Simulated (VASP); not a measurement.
# AlAs2Os2 (I4/mmm) in VASP: further runs

The runs below take AlAs2Os2 through single point, relaxation of cell and atoms, with PBE.

Program: VASP 6.6.1. These are calculated values, not measurements. Logs are shortened: lines on timing, memory, paths and dates and some standing lists are left out, and cuts for length are marked.

## (1) The cell of the first run

It takes space group I4/mmm (No. 139, tetragonal). The conventional cell has a = 3.835 Å, b = 3.835 Å, c = 11.605 Å, α = 90.00°, β = 90.00°, γ = 90.00°. Within 4.0 Å of Al (site symmetry 4/mmm) lie 8 Os at 3.00 Å and 8 As at 3.48 Å and 4 Al at 3.83 Å. As (site symmetry -4m2) has 4 Os at 2.50 Å and 4 As at 2.71 Å within 3.3 Å. Within 3.3 Å of Os (site symmetry 4mm) lie 4 As at 2.50 Å and 1 Os at 2.59 Å and 4 Al at 3.00 Å.

## (2) Single point, PBE

INCAR reads:

```
PREC = Accurate
ENCUT = 520
EDIFF = 1E-7
ISMEAR = 0
SIGMA = 0.1
LREAL = F
LASPH = T
NELM = 60
ALGO = Fast
ISIF = 2
LWAVE = F
LCHARG = F
GGA = PE
NBANDS = 22
```

KPOINTS reads:

```
regular mesh
0
Gamma
  6 6 6
```

POSCAR reads:

```
AlAs2Os2
1.0
   -1.9173028123      1.9173028123      5.8022780987
    1.9173028123     -1.9173028123      5.8022780987
    1.9173028123      1.9173028123     -5.8022780987
Al As Os
1 2 2
Direct
    0.0000000000      0.0000000000      0.0000000000
    0.2500000000      0.7500000000      0.5000000000
    0.7500000000      0.2500000000      0.5000000000
    0.6115928193      0.6115928193      0.0000000000
    0.3884071807      0.3884071807      0.0000000000
```

Potentials or basis: VASP PAW PBE potentials, release 64 (Al, As, Os).

The run is started by

```bash
$ cat potpaw_PBE.64/Al/POTCAR potpaw_PBE.64/As/POTCAR potpaw_PBE.64/Os/POTCAR > POTCAR
$ mpirun -np 1 vasp_std > vasp.out
```

OUTCAR:

```text
PREC = Accurate
   ENCUT = 520
   EDIFF = 1E-7
   ISMEAR = 0
   LREAL = F
   LASPH = T
   NELM = 60
   ISIF = 2
   GGA = PE

 ion  position               nearest neighbor table
   1  0.000  0.000  0.000-   4 3.00   4 3.00   4 3.00   5 3.00   4 3.00   5 3.00   5 3.00   5 3.00

   2  0.250  0.750  0.500-   5 2.50   4 2.50   5 2.50   4 2.50   3 2.71   3 2.71   3 2.71   3 2.71

   3  0.750  0.250  0.500-   5 2.50   4 2.50   5 2.50   4 2.50   2 2.71   2 2.71   2 2.71   2 2.71

   4  0.612  0.612  0.000-   2 2.50   3 2.50   2 2.50   3 2.50   5 2.59   1 3.00   1 3.00   1 3.00
                             1 3.00
   5  0.388  0.388  0.000-   2 2.50   3 2.50   2 2.50   3 2.50   4 2.59   1 3.00   1 3.00   1 3.00
                             1 3.00

  LATTYP: Found a body centered tetragonal cell.
 ALAT       =     3.8346056246
 C/A-ratio  =     3.0262711041

  Lattice vectors:

 A1 = (  -1.9173028123,   1.9173028123,   5.8022780987)
 A2 = (   1.9173028123,  -1.9173028123,   5.8022780987)
 A3 = (   1.9173028123,   1.9173028123,  -5.8022780987)

Analysis of symmetry for initial positions (statically):
=====================================================================
 Subroutine PRICEL returns:
 Original cell was already a primitive cell.

 Routine SETGRP: Setting up the symmetry group for a
 body centered tetragonal supercell.

 Subroutine GETGRP returns: Found 16 space group operations
 (whereof 16 operations were pure point group operations)
 out of a pool of 16 trial point group operations.

The static configuration has the point symmetry D_4h.

Analysis of symmetry for dynamics (positions and initial velocities):
=====================================================================
 Subroutine PRICEL returns:
 Original cell was already a primitive cell.

 Routine SETGRP: Setting up the symmetry group for a
 body centered tetragonal supercell.

 Subroutine GETGRP returns: Found 16 space group operations
 (whereof 16 operations were pure point group operations)
 out of a pool of 16 trial point group operations.

The dynamic configuration has the point symmetry D_4h.

 Subroutine INISYM returns: Found 16 space group operations
 (whereof 16 operations are pure point group operations),
 and found     1 'primitive' translations

----------------------------------------------------------------------------------------

                                     Primitive cell

  volume of cell :      85.3179

  direct lattice vectors                    reciprocal lattice vectors
    -1.917302812  1.917302812  5.802278099     0.000000000  0.260783011  0.086173050
     1.917302812 -1.917302812  5.802278099     0.260783011  0.000000000  0.086173050
     1.917302812  1.917302812 -5.802278099     0.260783011  0.260783011  0.000000000

  length of vectors
     6.404571124  6.404571124  6.404571124     0.274651731  0.274651731  0.368802871

  position of ions in fractional coordinates (direct lattice)
     0.000000000  0.000000000  0.000000000
     0.250000000  0.750000000  0.500000000
     0.750000000  0.250000000  0.500000000
     0.611592819  0.611592819  0.000000000
     0.388407181  0.388407181  0.000000000

  ion indices of the primitive-cell ions
   primitive index   ion index
                 1           1
                 2           2
                 3           3
                 4           4
                 5           5

----------------------------------------------------------------------------------------

 KPOINTS: regular mesh

Automatic generation of k-mesh.
 Grid dimensions read from file:
 generate k-points for:    6    6    6

 Generating k-lattice:

  Cartesian coordinates                     Fractional coordinates (reciprocal lattice)
     0.000000000  0.043463835  0.014362175     0.166666667  0.000000000  0.000000000
     0.043463835  0.000000000  0.014362175     0.000000000  0.166666667  0.000000000
     0.043463835  0.043463835  0.000000000     0.000000000  0.000000000  0.166666667

  Length of vectors
     0.045775288  0.045775288  0.061467145

  Shift w.r.t. Gamma in fractional coordinates (k-lattice)
     0.000000000  0.000000000  0.000000000

 Subroutine IBZKPT returns following result:
 ===========================================

 Found     30 irreducible k-points:

 Following reciprocal coordinates:
            Coordinates               Weight
  0.000000  0.000000  0.000000      1.000000
  0.166667  0.000000 -0.000000      8.000000
  0.333333  0.000000 -0.000000      8.000000
  0.500000  0.000000 -0.000000      4.000000
  0.166667  0.166667 -0.000000      8.000000
  0.333333  0.166667 -0.000000     16.000000
[... 16 lines left out ...]
 -0.333333 -0.333333  0.166667      8.000000
 -0.166667 -0.333333  0.166667      8.000000
 [... further k-points ...]
   k-points           NKPTS =     30   k-points in BZ     NKDIM =     30   number of bands    NBANDS=     22
   number of dos      NEDOS =    301   number of ions     NIONS =      5
   total plane-waves  NPLWV = 110592
   dimension x,y,z NGX =    48 NGY =   48 NGZ =   48
   dimension x,y,z NGXF=    96 NGYF=   96 NGZF=   96
   ions per type =               1   2   2
   NGX,Y,Z   is equivalent  to a cutoff of  12.46, 12.46, 12.46 a.u.
   NGXF,Y,Z  is equivalent  to a cutoff of  24.92, 24.92, 24.92 a.u.
 SYSTEM =  unknown system
   PREC   = accura    normal or accurate (medium, high low for compatibility)
   ISTART =      0    job   : 0-new  1-cont  2-samecut
   ICHARG =      2    charge: 1-file 2-atom 10-const
   ISPIN  =      1    spin polarized calculation?
   LNONCOLLINEAR =      F non collinear calculations
   LSORBIT =      F    spin-orbit coupling
   LASPH  =      T    aspherical Exc in radial PAW
   ENCUT  =  520.0 eV  38.22 Ry    6.18 a.u.  11.91 11.91 11.91*2*pi/ulx,y,z
   NELM   =     60;   NELMIN=  2; NELMDL= -5     # of ELM steps
   EDIFF  = 0.1E-06   stopping-criterion for ELM
   LREAL  =      F    real-space projection
   EDIFFG = 0.1E-05   stopping-criterion for IOM
   NSW    =      0    number of steps for IOM
   IBRION =     -1    ionic relax: 0-MD 1-quasi-New 2-CG
   NFREE  =      0    steps in history (QN), initial steepest desc. (CG)
   ISIF   =      2    stress and relaxation
   ISYM   =      2    0-nonsym 1-usesym 2-fastsym
   POTIM  = 0.5000    time-step for ionic-motion
   TEBEG  =    0.0;   TEEND  =   0.0 temperature during run
   PSTRESS=    0.0 pullay stress
   NELECT =      29.0000    total number of electrons
   NUPDOWN=      -1.0000    fix difference up-down
   EMIN   =  10.00;   EMAX   =-10.00  energy-range for DOS
   EFERMI =   0.00;   METHOD = LEGACY
   ISMEAR =     0;   SIGMA  =   0.10  broadening in eV -4-tet -1-fermi 0-gaus
   EFERMI_NEDOS =   21; number of points for ismear=-14 and -15
   IALGO  =     68    algorithm
   IMIX   =      4    mixing-type and parameters
     AMIX     =   0.40;   BMIX     =  1.00
     AMIX_MAG =   1.60;   BMIX_MAG =  1.00
  volume/ion in A,a.u.               =      17.06       115.15
  Fermi-wavevector in a.u.,A,eV,Ry     =   1.142512  2.159035 17.760149  1.305334
  Thomas-Fermi vector in A             =   2.279210
   LORBIT       =      0    0 simple, 1 ext, 2 COOP (PROOUT), +10 PAW based schemes
   GGA     = PE    functional components
   LHFCALC =     F    Hartree Fock is set to
   AEXX    =    0.0000 exact exchange contribution
   IVDW    =     0    specifies the selected vdW correction
   LEPSILON=     F    determine dielectric tensor
   LRPA    =     F    only Hartree local field effects (RPA)
 non-spin polarized calculation
 RMM-DIIS sequential band-by-band and
 Gauss-broadening in eV      SIGMA  =   0.10
  energy-cutoff  :      520.00
  volume of cell :       85.32
 maximum number of plane-waves:      2314
   NGX = 23   NGY = 23   NGZ = 23

 number of electron      29.0000001 magnetization

 Free energy of the ion-electron system (eV)
  ---------------------------------------------------
  ext. energy  EPLUGINS =         0.00000000
  ---------------------------------------------------
  free energy    TOTEN  =       -33.81040562 eV

  energy without entropy =      -33.79912141  energy(sigma->0) =      -33.80476351

 E-fermi :   7.6066     XC(G=0): -11.5193

 val. band max:        7.5922261388   @ k =  -0.3333   0.3333   0.3333
 cond. band min:       7.6113796492   @ k =  -0.3333   0.3333   0.1667
 fundamental gap:      0.0191535104
 Fermi energy:         7.6066211926

 k-point     1 :       0.0000    0.0000    0.0000
  band No.  band energies     occupation
      1      -7.8337      2.00000
      2      -1.5135      2.00000
      3       0.1553      2.00000
      4       0.8281      2.00000
      5       1.3021      2.00000
      6       1.3021      2.00000
[... 14 lines left out ...]
     21      11.7689      0.00000
     22      11.8570      0.00000

 k-point     2 :       0.1667    0.0000   -0.0000
  band No.  band energies     occupation
      1      -7.5689      2.00000
      2      -2.4335      2.00000
      3       0.1339      2.00000
      4       1.2886      2.00000
      5       1.4952      2.00000
      6       2.0027      2.00000
[... 14 lines left out ...]
     21      11.9043      0.00000
     22      12.0588      0.00000

 k-point     3 :       0.3333    0.0000   -0.0000
  band No.  band energies     occupation
      1      -6.7990      2.00000
      2      -4.0546      2.00000
      3       0.5326      2.00000
      4       1.9555      2.00000
      5       2.0309      2.00000
      6       2.4484      2.00000
[... 14 lines left out ...]
     21      12.4048      0.00000
     22      12.7506      0.00000
[... 476 lines left out ...]
 k-point    23 :      -0.3333   -0.3333    0.1667
  band No.  band energies     occupation
      1      -7.2411      2.00000
      2      -2.8527      2.00000
      3      -0.6266      2.00000
      4       0.4601      2.00000
      5       2.5765      2.00000
      6       3.0984      2.00000
[... 14 lines left out ...]
     21      12.2014      0.00000
     22      12.3609      0.00000

 k-point    24 :      -0.1667   -0.3333    0.1667
  band No.  band energies     occupation
      1      -7.5193      2.00000
      2      -2.4609      2.00000
      3      -0.6495      2.00000
      4       1.3769      2.00000
      5       1.6362      2.00000
      6       2.6584      2.00000
[... 14 lines left out ...]
     21      11.6985      0.00000
     22      11.9623      0.00000

 [... further k-points ...]
[... 5 lines left out ...]
  --------------------------------------------------------------------------------------
  -------------------------------------------------------------------------------------
  Total        0.0995435      0.0995435      0.2652060      0.0000000      0.0000000     -0.0000000
  in kB        1.8693198      1.8693198      4.9802826      0.0000000      0.0000000     -0.0000000
  external PRESSURE =       2.9063074 kB  Pullay stress =       0.0000000 kB

 VOLUME and BASIS-vectors are now :
 -----------------------------------------------------------------------------
  energy-cutoff  :      520.00
  volume of cell :       85.32
      direct lattice vectors                 reciprocal lattice vectors
    -1.917302812  1.917302812  5.802278099     0.000000000  0.260783011  0.086173050
     1.917302812 -1.917302812  5.802278099     0.260783011  0.000000000  0.086173050
     1.917302812  1.917302812 -5.802278099     0.260783011  0.260783011  0.000000000

 POSITION                                       TOTAL-FORCE (eV/Angst)
 -----------------------------------------------------------------------------------
      0.00000      0.00000      0.00000        -0.000000     -0.000000      0.000000
      1.91730      0.00000      2.90114        -0.000000     -0.000000      0.000000
      0.00000      1.91730      2.90114        -0.000000     -0.000000      0.000000
      0.00000      0.00000      7.09726        -0.000000     -0.000000     -0.050988
      0.00000      0.00000      4.50729         0.000000      0.000000      0.050988
 -----------------------------------------------------------------------------------
    total drift:                                0.000000     -0.000000      0.000000

  FREE ENERGIE OF THE ION-ELECTRON SYSTEM (eV)
  ---------------------------------------------------
  free  energy   TOTEN  =       -33.8104056201 eV

  energy  without entropy=      -33.7991214055  energy(sigma->0) =      -33.80476351
```

Run time: 3.8 min. Hardware: 1 thread of Intel Xeon Platinum 8259CL at 2.50GHz (Skylake/Cascade Lake), shared host; peak memory 0.35 GiB.

What came out:

| Item | Value |
| --- | --- |
| Free energy | -33.8104 eV |
| Pressure | 0.3 GPa |
| Largest force | 0.051 eV/Å |
| Band gap on the k mesh | zero (an odd number of electrons rules out a gap without spin polarisation) |

Forces in eV/Å, atoms in the order of the input:
```
Al   0.000  0.000  0.000
As   0.000  0.000  0.000
As   0.000  0.000  0.000
Os   0.000  0.000 -0.051
Os   0.000  0.000  0.051
```

Stress tensor (GPa, compression positive):
```
0.19 0.00 0.00
0.00 0.19 0.00
0.00 0.00 0.50
```

Caveat: spin-orbit coupling is left out, which moves the levels of the heavy elements.

## (3) Relaxation of cell and atoms, PBE

This run uses another cell than the first one, of 16.32 Å³/atom.

INCAR reads:

```
ALGO = Fast
EDIFF = 1E-6
EDIFFG = -0.04
ENCUT = 600
GGA = PE
IBRION = 2
ISIF = 3
ISMEAR = 0
LASPH = True
LCHARG = False
LREAL = False
LWAVE = False
NELM = 80
NSW = 90
PREC = Accurate
SIGMA = 0.1
```

KPOINTS reads:

```
k-points
0
Gamma
  6 6 6
```

POSCAR reads:

```
AlAs2Os2
1.0
   -1.9809082261      1.9809082261      5.1974324744
    1.9809082261     -1.9809082261      5.1974324744
    1.9809082261      1.9809082261     -5.1974324744
Al As Os
1 2 2
Direct
    0.0000000000      0.0000000000      0.0000000000
    0.2500000000      0.7500000000      0.5000000000
    0.7500000000      0.2500000000      0.5000000000
    0.6260000000      0.6260000000      0.0000000000
    0.3740000000      0.3740000000      0.0000000000
```

Potentials or basis: VASP PAW PBE potentials, release 64 (Al, As, Os).

The run is started by

```bash
$ cat potpaw_PBE.64/Al/POTCAR potpaw_PBE.64/As/POTCAR potpaw_PBE.64/Os/POTCAR > POTCAR
$ mpirun -np 1 vasp_std > vasp.out
```

Run time: 23 min. Hardware: 1 thread of Intel Xeon Platinum 8259CL at 2.50GHz (Skylake/Cascade Lake), shared host; peak memory 0.38 GiB.

Results (log left out):

```yaml
Free_energy: -33.8103 eV
Relaxed_volume: 17.07 Å³/atom
Relaxed_cell: a = 6.413 Å, b = 6.413 Å, c = 6.413 Å, α = 145.23°, β = 145.23°, γ = 49.99°
Space_group_after_relaxing_to_0.1_Å: I4/mmm (No. 139)
Energy_gained_by_relaxing: 215.0 meV/atom
Ionic_steps: 13
Pressure_after_relaxing: 0.1 GPa
Largest_force_after_relaxing: 0.019 eV/Å
Band_gap_on_the_k_mesh: zero (an odd number of electrons rules out a gap without spin polarisation)
```

Forces in eV/Å, atoms in the order of the input:
```
Al   0.000  0.000  0.000
As   0.000  0.000  0.000
As   0.000  0.000  0.000
Os   0.000  0.000  0.019
Os   0.000  0.000 -0.019
```

Stress tensor (GPa, compression positive):
```
 0.15  0.00  0.00
 0.00  0.15  0.00
 0.00  0.00 -0.06
```

Step by step:
```tsv
step	energy change (eV)	largest force (eV/Å)	pressure (GPa)	volume (Å³)
1	0.0000	2.6538	18.64	81.58
2	0.4814	0.1128	-18.92	105.99
3	-0.6091	0.4701	-3.85	90.76
4	-0.6129	0.5232	-2.84	90.17
5	-0.8656	0.6351	-2.49	88.65
6	-0.7628	0.2892	1.73	83.24
7	-1.0559	0.4786	-1.61	86.69
8	-1.0624	0.3163	-1.31	86.18
9	-1.0625	0.3554	-1.39	86.29
10	-1.0644	0.0403	2.60	84.12
11	-1.0731	0.1774	0.68	85.13
12	-1.0731	0.2224	-0.48	85.62
13	-1.0750	0.0191	0.08	85.37
```

Final structure:
```
Al As Os
1.0
    -1.91617    1.91617    5.81284
     1.91617   -1.91617    5.81284
     1.91617    1.91617   -5.81284
Al As Os
1 2 2
Direct
  0.00000 0.00000 0.00000
  0.25000 0.75000 0.50000
  0.75000 0.25000 0.50000
  0.61137 0.61137 0.00000
  0.38863 0.38863 0.00000
```

Levels at points of the mesh, in eV from the Fermi level:
| k point | band 12 | band 13 | band 14 | band 15 | band 16 | band 17 | band 18 |
| --- | --- | --- | --- | --- | --- | --- | --- |
| (0.00, 0.00, 0.00) | -1.40 | -1.24 | -0.08 | 1.86 | 1.86 | 2.07 | 2.07 |
| (0.50, 0.00, 0.00) | -2.02 | -1.79 | -0.96 | -0.86 | 0.29 | 0.83 | 1.02 |
| (0.50, 0.50, 0.00) | -1.59 | -1.32 | -0.70 | -0.49 | 0.44 | 0.52 | 1.51 |
| (0.50, 0.50, 0.50) | -1.75 | -1.53 | -1.40 | -1.40 | -1.09 | 3.24 | 3.31 |

Caveat: spin-orbit coupling is left out, which moves the levels of the heavy elements.
